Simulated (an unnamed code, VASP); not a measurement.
# Two plane-wave programs on Si4Ge

```
CELL_PARAMETERS angstrom
3.63916 -4.14458 0.00000
3.63916 4.14458 0.00000
0.00000 0.00000 2.94640
ATOMIC_POSITIONS crystal
Si 0.82032 0.17968 0.50000
Si 0.19948 0.19948 0.00000
Si 0.80052 0.80052 0.00000
Si 0.17968 0.82032 0.50000
Ge 0.50000 0.50000 0.50000
```

Change from the starting cell: species swapped into the FeCl4 type (Cmmm, No. 65).

Alike in both runs: functional PBE; k mesh 3 × 3 × 5; occupations gaussian, width 0.2 eV; no spin polarisation.

The unnamed code relaxed the structure, and its values are those at the end. VASP's run is a single point on that final structure, the one shown.

```csv
,VASP,unnamed code
version,VASP 6.6.1,unnamed code
potentials or method,"VASP PAW PBE potentials, release 64 (Si, Ge_d)","scalar-relativistic, plane waves, PAW"
plane-wave cutoff (eV),500,420
valence electrons in the cell,30,30
```

```csv
,VASP,unnamed code,unnamed code less VASP
gap on the k mesh at the Fermi level (eV),none,none,-
pressure (GPa),0.1,0.1,+0.05
rms of the force components (eV/Å),0.018,0.016,-0.0024
```

A gap of «none» marks a metal or a gap that the smearing closes. With one functional, cell and mesh, what is left measures potentials, basis and numerics.

The k mesh is coarse, so the values compare programs but aren't converged.

Run times:

- unnamed code: 6.5 s of wall time on 1 thread of an AMD EPYC 9R45 (Zen 5), started by `dft run input.yaml --threads 1 --pin off --max-ram 2560MiB --backend cpu --events-out ev --progress --plain --runs-dir out`.

Each time is that of a single run on a shared host, so it is rough. The unnamed code's time covers its whole relaxation, of 12 steps. The unnamed code was a development build. These times show the scale of the cost.
